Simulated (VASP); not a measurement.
Set up this calculation in VASP 6.6.1, as the native input.

```yaml
Task: electric field gradients
Functional: PBE
Potentials_or_basis: VASP PAW PBE potentials, release 64 (F)
Cutoff: 520 eV
k_mesh: 16 × 16 × 16
Occupations: fermi-dirac, width 0.05 eV
Spin: no spin polarisation
Dipole_correction: no
Further_INCAR_settings: ALGO = Normal; EDIFF = 1e-08; NBANDS = 14
```

The structure of F lies in POSCAR:

```
F
1.0
    0.0000000000      2.4691510941      2.4691510941
    2.4691510941      0.0000000000      2.4691510941
    2.4691510941      2.4691510941      0.0000000000
F
2
Direct
    0.0000000000      0.0000000000      0.0000000000
    0.2500000000      0.2500000000      0.2500000000
```

This cell differs from its parent crystal: volume scaled by 1.04.

One way to write it, as run:

INCAR

```
SYSTEM = F
PREC = Accurate
ENCUT = 520
EDIFF = 1E-8
ISMEAR = -1
SIGMA = 0.05
LREAL = .FALSE.
LASPH = .TRUE.
NELM = 100
ALGO = Normal
ISIF = 2
LWAVE = .FALSE.
LCHARG = .FALSE.
GGA = PE
LEFG = .TRUE.
NBANDS = 14
```

KPOINTS

```
Automatic mesh
0
G
  16 16 16
  0 0 0
```

Potentials or basis: VASP PAW PBE potentials, release 64 (F).

Launch:

```bash
$ cat potpaw_PBE.64/F/POTCAR > POTCAR
$ mpirun -np 1 vasp_std > vasp.out
```

It gave:

* Pressure: -1.9 GPa
* Band gap on the k mesh: zero (band 7 reaches -5.00 eV, above the bottom of band 8 at -5.89 eV)

Caveat: without QUAD_EFG the Cq values of the log hold for a quadrupole moment of 1 mb, not for the nuclei.

It took 52 s on 1 thread of AMD EPYC 7R43 64-Core Processor (Zen 3), with other jobs on the host, peak memory 0.14 GiB.
